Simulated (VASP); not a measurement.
# Cu in VASP: single point with r2SCAN+rVV10

Aim: the single point of Cu with r2SCAN+rVV10.

Everything below comes from runs of VASP 6.6.1. Logs are shortened: lines on timing, memory, paths and dates and some standing lists are left out, and cuts for length are marked.

### Step 1. The cell of the first run

The cell holds a slab with vacuum, 5 atoms: a = 2.455 Å, b = 2.455 Å, c = 25.124 Å, α = 90.00°, β = 90.00°, γ = 120.00°.

### Step 2. Single point, r2SCAN+rVV10

The input, POSCAR:

```
Cu
1.0
    2.4553091989      0.0000000000      0.0000000000
   -1.2276545995      2.1263601404      0.0000000000
    0.0000000000      0.0000000000     25.1240418793
Cu
5
Direct
    0.0000000000      0.0000000000      0.2786175900
    0.6666666667      0.3333333333      0.3614574759
    0.3333333333      0.6666666667      0.4442289183
    1.0000000000      1.0000000000      0.5269546512
    0.6666666667      0.3333333333      0.6097809800
```

The input, INCAR.step1:

```
PREC = Accurate ; ENCUT = 580
ISMEAR = 1 ; SIGMA = 0.1
LREAL = False ; LASPH = True
NELM = 120 ; LDIPOL = True
IDIPOL = 3 ; DIPOL = 0.5 0.5 0.444
NBANDS = 36 ; GGA = PE
ALGO = Normal ; EDIFF = 1E-5
LWAVE = True ; LCHARG = False
GGA_COMPAT = False ; NELMDL = -8
```

The input, INCAR.step2:

```
PREC = Accurate ; ENCUT = 580
EDIFF = 1E-6 ; ISMEAR = 1
SIGMA = 0.1 ; LREAL = False
LASPH = True ; NELM = 120
ALGO = Normal ; ISIF = 2
LWAVE = False ; LCHARG = False
LDIPOL = True ; IDIPOL = 3
DIPOL = 0.5 0.5 0.444 ; METAGGA = R2SCAN
LMIXTAU = True ; LUSE_VDW = True
IVDW_NL = 2 ; BPARAM = 11.95
CPARAM = 0.0093 ; NBANDS = 36
ISTART = 1 ; GGA_COMPAT = False
```

The input, KPOINTS:

```
Automatic mesh
0
Gamma
  18 18 1
```

Potentials or basis: VASP PAW PBE potentials, release 64 (Cu).

Run with:

```
> cat potpaw_PBE.64/Cu/POTCAR > POTCAR
> cp INCAR.step1 INCAR
> mpirun -np 1 vasp_std > vasp.out
> cp INCAR.step2 INCAR
> mpirun -np 1 vasp_std > vasp.out
```

OUTCAR:

```text
PREC = Accurate
   ENCUT = 580
   EDIFF = 1E-6
   ISMEAR = 1
   LREAL = False
   LASPH = True
   NELM = 120
   ISIF = 2
   METAGGA = R2SCAN
   IVDW_NL = 2
   BPARAM = 11.95
   ISTART = 1

 ion  position               nearest neighbor table
   1  0.000  0.000  0.279-   2 2.52   2 2.52   2 2.52
   2  0.667  0.333  0.361-   3 2.52   3 2.52   3 2.52   1 2.52   1 2.52   1 2.52
   3  0.333  0.667  0.444-   4 2.52   4 2.52   4 2.52   2 2.52   2 2.52   2 2.52
   4  0.000  0.000  0.527-   3 2.52   3 2.52   3 2.52   5 2.52   5 2.52   5 2.52
   5  0.667  0.333  0.610-   4 2.52   4 2.52   4 2.52

  LATTYP: Found a hexagonal cell.
 ALAT       =     2.4553091989
 C/A-ratio  =    10.2325368595

  Lattice vectors:

 A1 = (   2.4553091989,   0.0000000000,   0.0000000000)
 A2 = (  -1.2276545995,   2.1263601404,   0.0000000000)
 A3 = (   0.0000000000,   0.0000000000,  25.1240418793)

Analysis of symmetry for initial positions (statically):
=====================================================================
 Subroutine PRICEL returns:
 Original cell was already a primitive cell.

 Routine SETGRP: Setting up the symmetry group for a
 hexagonal supercell.

 Subroutine GETGRP returns: Found  6 space group operations
 (whereof  6 operations were pure point group operations)
 out of a pool of 24 trial point group operations.

The static configuration has the point symmetry C_3v.

Analysis of symmetry for dynamics (positions and initial velocities):
=====================================================================
 Subroutine PRICEL returns:
 Original cell was already a primitive cell.

 Routine SETGRP: Setting up the symmetry group for a
 hexagonal supercell.

 Subroutine GETGRP returns: Found  6 space group operations
 (whereof  6 operations were pure point group operations)
 out of a pool of 24 trial point group operations.

The dynamic configuration has the point symmetry C_3v.

 Subroutine INISYM returns: Found  6 space group operations
 (whereof  6 operations are pure point group operations),
 and found     1 'primitive' translations

----------------------------------------------------------------------------------------

                                     Primitive cell

  volume of cell :     131.1694

  direct lattice vectors                    reciprocal lattice vectors
     2.455309199  0.000000000  0.000000000     0.407280680  0.235143610  0.000000000
    -1.227654600  2.126360140  0.000000000     0.000000000  0.470287220  0.000000000
     0.000000000  0.000000000 25.124041879     0.000000000  0.000000000  0.039802513

  length of vectors
     2.455309199  2.455309199 25.124041879     0.470287220  0.470287220  0.039802513

  position of ions in fractional coordinates (direct lattice)
     0.000000000  0.000000000  0.278617590
     0.666666667  0.333333333  0.361457476
     0.333333333  0.666666667  0.444228918
     0.000000000  0.000000000  0.526954651
     0.666666667  0.333333333  0.609780980

  ion indices of the primitive-cell ions
   primitive index   ion index
                 1           1
                 2           2
                 3           3
                 4           4
                 5           5

----------------------------------------------------------------------------------------

 KPOINTS: Automatic mesh

Automatic generation of k-mesh.
 Grid dimensions read from file:
 generate k-points for:   18   18    1

 Generating k-lattice:

  Cartesian coordinates                     Fractional coordinates (reciprocal lattice)
     0.022626704  0.013063534  0.000000000     0.055555556  0.000000000  0.000000000
     0.000000000  0.026127068  0.000000000     0.000000000  0.055555556  0.000000000
     0.000000000  0.000000000  0.039802513     0.000000000  0.000000000  1.000000000

  Length of vectors
     0.026127068  0.026127068  0.039802513

  Shift w.r.t. Gamma in fractional coordinates (k-lattice)
     0.000000000  0.000000000  0.000000000

 Subroutine IBZKPT returns following result:
 ===========================================

 Found     37 irreducible k-points:

 Following reciprocal coordinates:
            Coordinates               Weight
  0.000000  0.000000  0.000000      1.000000
  0.055556  0.000000  0.000000      6.000000
  0.111111  0.000000  0.000000      6.000000
  0.166667  0.000000  0.000000      6.000000
  0.222222 -0.000000  0.000000      6.000000
  0.277778  0.000000  0.000000      6.000000
[... 16 lines left out ...]
  0.333333  0.111111  0.000000     12.000000
  0.388889  0.111111  0.000000     12.000000
 [... further k-points ...]
   k-points           NKPTS =     37   k-points in BZ     NKDIM =     37   number of bands    NBANDS=     36
   number of dos      NEDOS =    301   number of ions     NIONS =      5
   total plane-waves  NPLWV =  80000
   dimension x,y,z NGX =    20 NGY =   20 NGZ =  200
   dimension x,y,z NGXF=    40 NGYF=   40 NGZF=  400
   ions per type =               5
   NGX,Y,Z   is equivalent  to a cutoff of  13.54, 13.54, 13.23 a.u.
   NGXF,Y,Z  is equivalent  to a cutoff of  27.08, 27.08, 26.47 a.u.
 SYSTEM =  unknown system
   PREC   = accura    normal or accurate (medium, high low for compatibility)
   ISTART =      1    job   : 0-new  1-cont  2-samecut
   ICHARG =      0    charge: 1-file 2-atom 10-const
   ISPIN  =      1    spin polarized calculation?
   LNONCOLLINEAR =      F non collinear calculations
   LSORBIT =      F    spin-orbit coupling
   LASPH  =      T    aspherical Exc in radial PAW
   ENCUT  =  580.0 eV  42.63 Ry    6.53 a.u.   4.82  4.82 49.34*2*pi/ulx,y,z
   NELM   =    120;   NELMIN=  2; NELMDL=  0     # of ELM steps
   EDIFF  = 0.1E-05   stopping-criterion for ELM
   LREAL  =      F    real-space projection
   EDIFFG = 0.1E-04   stopping-criterion for IOM
   NSW    =      0    number of steps for IOM
   IBRION =     -1    ionic relax: 0-MD 1-quasi-New 2-CG
   NFREE  =      0    steps in history (QN), initial steepest desc. (CG)
   ISIF   =      2    stress and relaxation
   ISYM   =      2    0-nonsym 1-usesym 2-fastsym
   POTIM  = 0.5000    time-step for ionic-motion
   TEBEG  =    0.0;   TEEND  =   0.0 temperature during run
   PSTRESS=    0.0 pullay stress
   NELECT =      55.0000    total number of electrons
   NUPDOWN=      -1.0000    fix difference up-down
   EMIN   =  10.00;   EMAX   =-10.00  energy-range for DOS
   EFERMI =   0.00;   METHOD = LEGACY
   ISMEAR =     1;   SIGMA  =   0.10  broadening in eV -4-tet -1-fermi 0-gaus
   EFERMI_NEDOS =   21; number of points for ismear=-14 and -15
   IALGO  =     38    algorithm
   IMIX   =      4    mixing-type and parameters
     AMIX     =   0.40;   BMIX     =  1.00
     AMIX_MAG =   1.60;   BMIX_MAG =  1.00
  volume/ion in A,a.u.               =      26.23       177.03
  Fermi-wavevector in a.u.,A,eV,Ry     =   1.225326  2.315530 20.428102  1.501423
  Thomas-Fermi vector in A             =   2.360368
   LORBIT       =      0    0 simple, 1 ext, 2 COOP (PROOUT), +10 PAW based schemes
   METAGGA = R2SCAN    functional components
   LHFCALC =     F    Hartree Fock is set to
   AEXX    =    0.0000 exact exchange contribution
   IVDW_NL    =     2    kernel type
   BPARAM     =11.9500
   IVDW    =     0    specifies the selected vdW correction
   LEPSILON=     F    determine dielectric tensor
   LRPA    =     F    only Hartree local field effects (RPA)
 non-spin polarized calculation
 Methfessel and Paxton  Order N= 1 SIGMA  =   0.10
  energy-cutoff  :      580.00
  volume of cell :      131.17
 maximum number of plane-waves:      4205
 NGX is ok and might be reduce to    20

 dipolmoment           0.000000      0.000000      0.000006 electrons x Angstroem

 number of electron      54.9999990 magnetization

 dipolmoment           0.000000      0.000000     -0.000012 electrons x Angstroem

 Free energy of the ion-electron system (eV)
  ---------------------------------------------------
  ext. energy  EPLUGINS =         0.00000000
  ---------------------------------------------------
  free energy    TOTEN  =       -51.39297337 eV

  energy without entropy =      -51.39208281  energy(sigma->0) =      -51.39267652

 E-fermi :   0.5969     XC(G=0):  -6.6398

 val. band max:        0.5507574955   @ k =   0.2778   0.2222   0.0000
 cond. band min:       0.6037412488   @ k =   0.2778   0.0556   0.0000
 fundamental gap:      0.0529837533
 Fermi energy:         0.5968837125

 k-point     1 :       0.0000    0.0000    0.0000
  band No.  band energies     occupation
      1      -9.4343      2.00000
      2      -8.5081      2.00000
      3      -7.1397      2.00000
      4      -5.8210      2.00000
      5      -5.2715      2.00000
      6      -3.0558      2.00000
[... 28 lines left out ...]
     35       7.0612      0.00000
     36       7.3511      0.00000

 k-point     2 :       0.0556    0.0000    0.0000
  band No.  band energies     occupation
      1      -9.3219      2.00000
      2      -8.3990      2.00000
      3      -7.0364      2.00000
      4      -5.7264      2.00000
      5      -5.1916      2.00000
      6      -3.0861      2.00000
[... 28 lines left out ...]
     35       7.1562      0.00000
     36       7.4482      0.00000

 k-point     3 :       0.1111    0.0000    0.0000
  band No.  band energies     occupation
      1      -8.9887      2.00000
      2      -8.0770      2.00000
      3      -6.7348      2.00000
      4      -5.4548      2.00000
      5      -4.9644      2.00000
      6      -3.2028      2.00000
[... 28 lines left out ...]
     35       7.4448      0.00000
     36       7.7396      0.00000
[... 742 lines left out ...]
 k-point    23 :       0.3333    0.1111    0.0000
  band No.  band energies     occupation
      1      -5.1142      2.00000
      2      -4.8506      2.00000
      3      -4.6065      2.00000
      4      -4.2554      2.00000
      5      -4.1261      2.00000
      6      -3.9547      2.00000
[... 28 lines left out ...]
     35      10.1453      0.00000
     36      10.7328      0.00000

 k-point    24 :       0.3889    0.1111    0.0000
  band No.  band energies     occupation
      1      -4.8147      2.00000
      2      -4.7139      2.00000
      3      -4.5087      2.00000
      4      -4.2540      2.00000
      5      -4.2096      2.00000
      6      -4.0250      2.00000
[... 28 lines left out ...]
     35       9.5101      0.00000
     36      10.6523      0.00000

 [... further k-points ...]

------------------------ aborting loop because EDIFF is reached ----------------------------------------

 vacuum level on the upper side and lower side of the slab       (xc-potential included)         0.069         0.067

  FORCE on cell =-STRESS in cart. coord.  units (eV):
  Direction    XX          YY          ZZ          XY          YZ          ZX
  --------------------------------------------------------------------------------------
  -------------------------------------------------------------------------------------
  Total        2.3752487      2.3752487      0.4544962     -0.0000000      0.0000000      0.0000000
  in kB       29.0126339     29.0126339      5.5514747     -0.0000000      0.0000000      0.0000000
  external PRESSURE =      21.1922475 kB  Pullay stress =       0.0000000 kB

 VOLUME and BASIS-vectors are now :
 -----------------------------------------------------------------------------
  energy-cutoff  :      580.00
  volume of cell :      131.17
      direct lattice vectors                 reciprocal lattice vectors
     2.455309199  0.000000000  0.000000000     0.407280680  0.235143610  0.000000000
    -1.227654600  2.126360140  0.000000000     0.000000000  0.470287220  0.000000000
     0.000000000  0.000000000 25.124041879     0.000000000  0.000000000  0.039802513

 POSITION                                       TOTAL-FORCE (eV/Angst)
 -----------------------------------------------------------------------------------
      0.00000      0.00000      7.00000         0.000000     -0.000000     -0.070943
      1.22765      0.70879      9.08127        -0.000000     -0.000000      0.021124
     -0.00000      1.41757     11.16083        -0.000000      0.000000     -0.006725
      0.00000      0.00000     13.23923         0.000000      0.000000     -0.011778
      1.22765      0.70879     15.32016         0.000000     -0.000000      0.068323
 -----------------------------------------------------------------------------------
    total drift:                                0.000001     -0.000001     -0.017061

  FREE ENERGIE OF THE ION-ELECTRON SYSTEM (eV)
  ---------------------------------------------------
  free  energy   TOTEN  =       -51.3929733688 eV

  energy  without entropy=      -51.3920828124  energy(sigma->0) =      -51.39267652

 vacuum level on the upper side and lower side of the slab         5.716         5.715
```

Run time: 30 min. Hardware: 1 thread of Oxide Virtual Turin-like, shared host; peak memory 0.63 GiB.

Results:

```
Free energy            : -51.3930 eV
Largest force          : 0.071 eV/Å
Band gap on the k mesh : zero (an odd number of electrons rules out a gap without spin polarisation)
```

Forces in eV/Å, atoms in the order of the input:
```
Cu   0.000  0.000 -0.071
Cu   0.000  0.000  0.021
Cu   0.000  0.000 -0.007
Cu   0.000  0.000 -0.012
Cu   0.000  0.000  0.068
```

Levels at points of the mesh, in eV from the Fermi level:
```
           k point  band 24  band 25  band 26  band 27  band 28  band 29  band 30  band 31  band 32  band 33
(0.00, 0.00, 0.00)    -2.12    -2.12    -1.89    -1.89    -1.81    -1.81    -1.30    -0.72     4.42     4.85
(0.50, 0.00, 0.00)    -1.48    -1.48    -0.48     0.54     1.24     1.61     1.65     4.96     5.79     6.55
```

Caveat: the PAW data sets were made with another functional, which shifts forces and pressure a little.

The gap in the log of VASP goes by the Fermi energy; the results here count the filled bands.